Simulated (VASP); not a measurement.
Wanted: the native input for a VASP 6.6.1 run.

| Item | Value |
| --- | --- |
| Task | single point |
| Functional | PBE |
| Potentials or basis | VASP PAW PBE potentials, release 64 (F, S, K_sv) |
| Cutoff | 520 eV |
| k mesh | 4 × 4 × 4 |
| Occupations | gaussian, width 0.01 eV |
| Spin | no spin polarisation |
| Dipole correction | no |
| Further INCAR settings | ALGO = Normal; EDIFF = 1e-07; NBANDS = 28 |

The structure of K3SF lies in POSCAR:

```
K3SF
1.0
    5.9499167507      0.0000000000      0.0000000000
    0.0000000000      5.9499167507      0.0000000000
    0.0000000000      0.0000000000      5.9499167507
F S K
1 1 3
Direct
    0.0000000000      0.0000000000      0.0000000000
    0.5000000000      0.5000000000      0.5000000000
    0.5000000000      0.5000000000      0.0000000000
    0.5000000000      0.0000000000      0.5000000000
    0.0000000000      0.5000000000      0.5000000000
```

One way to write it, as run:

INCAR

```
ALGO     = Normal         # electronic algorithm
EDIFF    = 1E-7           # SCF threshold, eV
ENCUT    = 520            # plane-wave cutoff, eV
GGA      = PE             # functional
ISIF     = 2              # what is computed and relaxed
ISMEAR   = 0              # smearing method
LASPH    = True           # aspherical terms in the spheres
LCHARG   = False          # write CHGCAR
LREAL    = False          # projectors in reciprocal space
LWAVE    = False          # write WAVECAR
NBANDS   = 28             # bands
NELM     = 100            # most SCF steps
PREC     = Accurate       # precision mode
SIGMA    = 0.01           # smearing width, eV
```

KPOINTS

```
k-points
0
Gamma
  4 4 4
```

Potentials or basis: VASP PAW PBE potentials, release 64 (F, S, K_sv).

Launch:

```sh
$ cat potpaw_PBE.64/F/POTCAR potpaw_PBE.64/S/POTCAR potpaw_PBE.64/K_sv/POTCAR > POTCAR
$ mpirun -np 1 vasp_std > vasp.out
```

It gave:

* Pressure: 0.0 GPa
* Band gap on the k mesh: 1.89 eV

Wall time 84 s on 1 thread of AMD EPYC (Zen 3), with other jobs on the host, peak memory 0.3 GiB.
